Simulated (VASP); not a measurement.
# VSi (R-3m) in VASP: single point with PBE

Aim: the single point of VSi with PBE.

Program: VASP 6.6.1. These are calculated values, not measurements. Logs are shortened: lines on timing, memory, paths and dates and some standing lists are left out, and cuts for length are marked.

### Step 1. The cell of the first run

Symmetry: R-3m, No. 166, trigonal system. Conventional cell: a = 3.462 Å, b = 3.462 Å, c = 8.607 Å, α = 90.00°, β = 90.00°, γ = 120.00°. V (site symmetry -3m) has 6 Si at 2.46 Å within 3.2 Å. Si (site symmetry -3m) has 6 V at 2.46 Å within 3.2 Å.

### Step 2. Single point, PBE, collinear spin, ferromagnetic start

The input, INCAR:

```
ALGO = Normal
EDIFF = 1E-6
ENCUT = 500
GGA = PE
GGA_COMPAT = False
ISIF = 2
ISMEAR = 0
ISPIN = 2
LASPH = True
LCHARG = True
LELF = True
LMAXMIX = 4
LORBIT = 11
LREAL = False
LVHAR = True
LWAVE = False
MAGMOM = 2 0
NBANDS = 20
NELM = 200
PREC = Accurate
SIGMA = 0.1
```

The input, KPOINTS:

```
k-points
0
Gamma
  6 6 6
```

The input, POSCAR:

```
VSi
1.0
    1.7307786227      0.9992655037      2.8690352475
   -1.7307786227      0.9992655037      2.8690352475
    0.0000000000     -1.9985310075      2.8690352475
V Si
1 1
Direct
    0.0000000000      0.0000000000      0.0000000000
    0.5000000000      0.5000000000      0.5000000000
```

Potentials or basis: VASP PAW PBE potentials, release 64 (V_sv, Si).

Launch:

```sh
$ cat potpaw_PBE.64/V_sv/POTCAR potpaw_PBE.64/Si/POTCAR > POTCAR
$ mpirun -np 1 vasp_std > vasp.out
```

OUTCAR:

```text
EDIFF = 1E-6
   ENCUT = 500
   GGA = PE
   ISIF = 2
   ISMEAR = 0
   ISPIN = 2
   LASPH = True
   LORBIT = 11
   LREAL = False
   NELM = 200
   PREC = Accurate

 ion  position               nearest neighbor table
   1  0.000  0.000  0.000-   2 2.46   2 2.46   2 2.46   2 2.46   2 2.46   2 2.46
   2  0.500  0.500  0.500-   1 2.46   1 2.46   1 2.46   1 2.46   1 2.46   1 2.46

  LATTYP: Found a trigonal (rhomboedric) cell.
 ALAT       =     3.4964967380
 COS(alpha) =     0.5099427870

  Lattice vectors:

 A1 = (   1.7307786227,   0.9992655037,   2.8690352475)
 A2 = (  -1.7307786227,   0.9992655037,   2.8690352475)
 A3 = (   0.0000000000,  -1.9985310075,   2.8690352475)

Analysis of symmetry for initial positions (statically):
=====================================================================
 Subroutine PRICEL returns:
 Original cell was already a primitive cell.

 Routine SETGRP: Setting up the symmetry group for a
 trigonal (rhombohedral) supercell.

 Subroutine GETGRP returns: Found 12 space group operations
 (whereof 12 operations were pure point group operations)
 out of a pool of 12 trial point group operations.

The static configuration has the point symmetry D_3d.

Analysis of symmetry for dynamics (positions and initial velocities):
=====================================================================
 Subroutine PRICEL returns:
 Original cell was already a primitive cell.

 Routine SETGRP: Setting up the symmetry group for a
 trigonal (rhombohedral) supercell.

 Subroutine GETGRP returns: Found 12 space group operations
 (whereof 12 operations were pure point group operations)
 out of a pool of 12 trial point group operations.

The dynamic configuration has the point symmetry D_3d.

Analysis of structural, dynamic, and magnetic symmetry:
=====================================================================
 Subroutine PRICEL returns:
 Original cell was already a primitive cell.

 Routine SETGRP: Setting up the symmetry group for a
 trigonal (rhombohedral) supercell.

 Subroutine GETGRP returns: Found 12 space group operations
 (whereof 12 operations were pure point group operations)
 out of a pool of 12 trial point group operations.

The overall configuration has the point symmetry D_3d.

 Subroutine INISYM returns: Found 12 space group operations
 (whereof 12 operations are pure point group operations),
 and found     1 'primitive' translations

----------------------------------------------------------------------------------------

                                     Primitive cell

  volume of cell :      29.7721

  direct lattice vectors                    reciprocal lattice vectors
     1.730778623  0.999265504  2.869035247     0.288887321  0.166789173  0.116183074
    -1.730778623  0.999265504  2.869035247    -0.288887321  0.166789173  0.116183074
     0.000000000 -1.998531008  2.869035247     0.000000000 -0.333578345  0.116183074

  length of vectors
     3.496496738  3.496496738  3.496496738     0.353232245  0.353232245  0.353232245

  position of ions in fractional coordinates (direct lattice)
     0.000000000  0.000000000  0.000000000
     0.500000000  0.500000000  0.500000000

  ion indices of the primitive-cell ions
   primitive index   ion index
                 1           1
                 2           2

----------------------------------------------------------------------------------------

 KPOINTS: k-points

Automatic generation of k-mesh.
 Grid dimensions read from file:
 generate k-points for:    6    6    6

 Generating k-lattice:

  Cartesian coordinates                     Fractional coordinates (reciprocal lattice)
     0.048147887  0.027798195  0.019363846     0.166666667  0.000000000  0.000000000
    -0.048147887  0.027798195  0.019363846     0.000000000  0.166666667  0.000000000
     0.000000000 -0.055596391  0.019363846     0.000000000  0.000000000  0.166666667

  Length of vectors
     0.058872041  0.058872041  0.058872041

  Shift w.r.t. Gamma in fractional coordinates (k-lattice)
     0.000000000  0.000000000  0.000000000

 Subroutine IBZKPT returns following result:
 ===========================================

 Found     32 irreducible k-points:

 Following reciprocal coordinates:
            Coordinates               Weight
  0.000000  0.000000  0.000000      1.000000
  0.166667  0.000000 -0.000000      6.000000
  0.333333  0.000000  0.000000      6.000000
  0.500000  0.000000  0.000000      3.000000
  0.166667  0.166667  0.000000      6.000000
  0.333333  0.166667  0.000000     12.000000
[... 16 lines left out ...]
  0.500000  0.500000  0.166667      6.000000
 -0.333333  0.500000  0.166667     12.000000
 [... further k-points ...]
   k-points           NKPTS =     32   k-points in BZ     NKDIM =     32   number of bands    NBANDS=     20
   number of dos      NEDOS =    301   number of ions     NIONS =      2
   total plane-waves  NPLWV =  21952
   dimension x,y,z NGX =    28 NGY =   28 NGZ =   28
   dimension x,y,z NGXF=    56 NGYF=   56 NGZF=   56
   ions per type =               1   1
   NGX,Y,Z   is equivalent  to a cutoff of  13.31, 13.31, 13.31 a.u.
   NGXF,Y,Z  is equivalent  to a cutoff of  26.63, 26.63, 26.63 a.u.
 SYSTEM =  unknown system
   PREC   = accura    normal or accurate (medium, high low for compatibility)
   ISTART =      0    job   : 0-new  1-cont  2-samecut
   ICHARG =      2    charge: 1-file 2-atom 10-const
   ISPIN  =      2    spin polarized calculation?
   LNONCOLLINEAR =      F non collinear calculations
   LSORBIT =      F    spin-orbit coupling
   LASPH  =      T    aspherical Exc in radial PAW
   ENCUT  =  500.0 eV  36.75 Ry    6.06 a.u.   6.37  6.37  6.37*2*pi/ulx,y,z
   NELM   =    200;   NELMIN=  2; NELMDL= -5     # of ELM steps
   EDIFF  = 0.1E-05   stopping-criterion for ELM
   LREAL  =      F    real-space projection
   EDIFFG = 0.1E-04   stopping-criterion for IOM
   NSW    =      0    number of steps for IOM
   IBRION =     -1    ionic relax: 0-MD 1-quasi-New 2-CG
   NFREE  =      0    steps in history (QN), initial steepest desc. (CG)
   ISIF   =      2    stress and relaxation
   ISYM   =      2    0-nonsym 1-usesym 2-fastsym
   POTIM  = 0.5000    time-step for ionic-motion
   TEBEG  =    0.0;   TEEND  =   0.0 temperature during run
   PSTRESS=    0.0 pullay stress
   NELECT =      17.0000    total number of electrons
   NUPDOWN=      -1.0000    fix difference up-down
   EMIN   =  10.00;   EMAX   =-10.00  energy-range for DOS
   EFERMI =   0.00;   METHOD = LEGACY
   ISMEAR =     0;   SIGMA  =   0.10  broadening in eV -4-tet -1-fermi 0-gaus
   EFERMI_NEDOS =   21; number of points for ismear=-14 and -15
   IALGO  =     38    algorithm
   IMIX   =      4    mixing-type and parameters
     AMIX     =   0.40;   BMIX     =  1.00
     AMIX_MAG =   1.60;   BMIX_MAG =  1.00
  volume/ion in A,a.u.               =      14.89       100.46
  Fermi-wavevector in a.u.,A,eV,Ry     =   1.358172  2.566572 25.097713  1.844630
  Thomas-Fermi vector in A             =   2.485028
   LORBIT       =     11    0 simple, 1 ext, 2 COOP (PROOUT), +10 PAW based schemes
   GGA     = PE    functional components
   LHFCALC =     F    Hartree Fock is set to
   AEXX    =    0.0000 exact exchange contribution
   IVDW    =     0    specifies the selected vdW correction
   LEPSILON=     F    determine dielectric tensor
   LRPA    =     F    only Hartree local field effects (RPA)
 spin polarized calculation
 Gauss-broadening in eV      SIGMA  =   0.10
  energy-cutoff  :      500.00
  volume of cell :       29.77
 maximum number of plane-waves:       764
 NGX is ok and might be reduce to    28

 number of electron      16.9999996 magnetization       0.0483573

 number of electron      16.9999996 magnetization      -0.0008204

 Free energy of the ion-electron system (eV)
  ---------------------------------------------------
  ext. energy  EPLUGINS =         0.00000000
  ---------------------------------------------------
  free energy    TOTEN  =       -14.42448216 eV

  energy without entropy =      -14.41535267  energy(sigma->0) =      -14.41991741

 E-fermi :   9.1847     XC(G=0): -11.6138

 val. band max:        9.1731473532   @ k =   0.5000   0.5000   0.0000
 cond. band min:       9.1992594623   @ k =   0.5000   0.5000   0.0000
 fundamental gap:      0.0261121091
 Fermi energy:         9.1846933368

 spin component 1

 k-point     1 :       0.0000    0.0000    0.0000
  band No.  band energies     occupation
      1     -55.2993      1.00000
      2     -29.1459      1.00000
      3     -29.1401      1.00000
      4     -29.1401      1.00000
      5      -1.9194      1.00000
      6       8.1968      1.00000
[... 12 lines left out ...]
     19      24.4130      0.00000
     20      24.4130      0.00000
[... 507 lines left out ...]
 k-point    24 :      -0.3333    0.5000    0.1667
  band No.  band energies     occupation
      1     -55.2904      1.00000
      2     -29.2000      1.00000
      3     -29.1802      1.00000
      4     -29.1705      1.00000
      5       1.8521      1.00000
      6       5.2011      1.00000
[... 12 lines left out ...]
     19      27.7401      0.00000
     20      28.2805      0.00000

 [... further k-points ...]

 spin component 2

 k-point     1 :       0.0000    0.0000    0.0000
  band No.  band energies     occupation
      1     -55.3001      1.00000
      2     -29.1468      1.00000
      3     -29.1409      1.00000
      4     -29.1409      1.00000
      5      -1.9194      1.00000
      6       8.1961      1.00000
[... 12 lines left out ...]
     19      24.4129      0.00000
     20      24.4129      0.00000
[... 507 lines left out ...]
 k-point    24 :      -0.3333    0.5000    0.1667
  band No.  band energies     occupation
      1     -55.2912      1.00000
      2     -29.2008      1.00000
      3     -29.1810      1.00000
      4     -29.1713      1.00000
      5       1.8520      1.00000
      6       5.2011      1.00000
[... 12 lines left out ...]
     19      27.7401      0.00000
     20      28.2805      0.00000

 [... further k-points ...]
[... 5 lines left out ...]
  --------------------------------------------------------------------------------------
  -------------------------------------------------------------------------------------
  Total       -0.4469057     -0.4469057     -0.4641014      0.0000000      0.0000000      0.0000000
  in kB      -24.0501034    -24.0501034    -24.9754811      0.0000000      0.0000000      0.0000000
  external PRESSURE =     -24.3585627 kB  Pullay stress =       0.0000000 kB

 VOLUME and BASIS-vectors are now :
 -----------------------------------------------------------------------------
  energy-cutoff  :      500.00
  volume of cell :       29.77
      direct lattice vectors                 reciprocal lattice vectors
     1.730778623  0.999265504  2.869035247     0.288887321  0.166789173  0.116183074
    -1.730778623  0.999265504  2.869035247    -0.288887321  0.166789173  0.116183074
     0.000000000 -1.998531008  2.869035247     0.000000000 -0.333578345  0.116183074

 POSITION                                       TOTAL-FORCE (eV/Angst)
 -----------------------------------------------------------------------------------
      0.00000      0.00000      0.00000         0.000000     -0.000000      0.000000
      0.00000     -0.00000      4.30355        -0.000000      0.000000     -0.000000
 -----------------------------------------------------------------------------------
    total drift:                                0.000000      0.000000     -0.000000

  FREE ENERGIE OF THE ION-ELECTRON SYSTEM (eV)
  ---------------------------------------------------
  free  energy   TOTEN  =       -14.4244821569 eV

  energy  without entropy=      -14.4153526726  energy(sigma->0) =      -14.41991741

 total charge

# of ion       s       p       d       tot
------------------------------------------
    1        2.225   6.179   3.172  11.576
    2        0.798   0.940   0.000   1.737
--------------------------------------------------
tot          3.023   7.119   3.172  13.313

 magnetization (x)

# of ion       s       p       d       tot
------------------------------------------
    1       -0.000  -0.000  -0.001  -0.001
    2        0.000   0.000   0.000   0.000
--------------------------------------------------
tot          0.000   0.000  -0.001  -0.001
```

Run time: 40 s. Hardware: 1 thread of Intel Xeon 8481C, shared host; peak memory 0.19 GiB.

What came out:

| Property | Result |
| --- | --- |
| Free energy | -14.4245 eV |
| Pressure | -2.4 GPa |
| Net moment | 0.00 μB per cell |
| Valence electrons inside the program's atomic spheres | V 11.58; Si 1.74 |

Levels at points of the mesh, in eV from the Fermi level:
Spin up:
```
           k point  band 4  band 5  band 6  band 7  band 8  band 9  band 10  band 11  band 12  band 13
(0.00, 0.00, 0.00)  -38.32  -11.10   -0.99   -0.88   -0.88   -0.64    -0.64     3.33     3.54     3.54
(0.50, 0.00, 0.00)  -38.34   -7.54   -5.85   -2.51   -2.42    0.61     0.68     1.51     5.57     6.82
(0.50, 0.50, 0.00)  -38.35   -7.69   -4.24   -2.48   -0.01    0.02     0.18     0.99     0.99     2.02
(0.50, 0.50, 0.50)  -38.33   -7.67   -5.87   -2.37   -2.37    0.62     0.62     1.42     5.75     7.05
```
Spin down:
```csv
k point,band 5,band 6,band 7,band 8,band 9,band 10,band 11,band 12
"(0.00, 0.00, 0.00)",-11.10,-0.99,-0.89,-0.89,-0.65,-0.65,3.33,3.54
"(0.50, 0.00, 0.00)",-7.54,-5.85,-2.51,-2.42,0.61,0.67,1.50,5.57
"(0.50, 0.50, 0.00)",-7.69,-4.24,-2.48,-0.01,0.01,0.18,0.98,0.99
"(0.50, 0.50, 0.50)",-7.67,-5.87,-2.37,-2.37,0.62,0.62,1.42,5.75
```

Caveat: the k points lie up to 0.37 Å⁻¹ apart; the moments typed at the start vanished in this run.
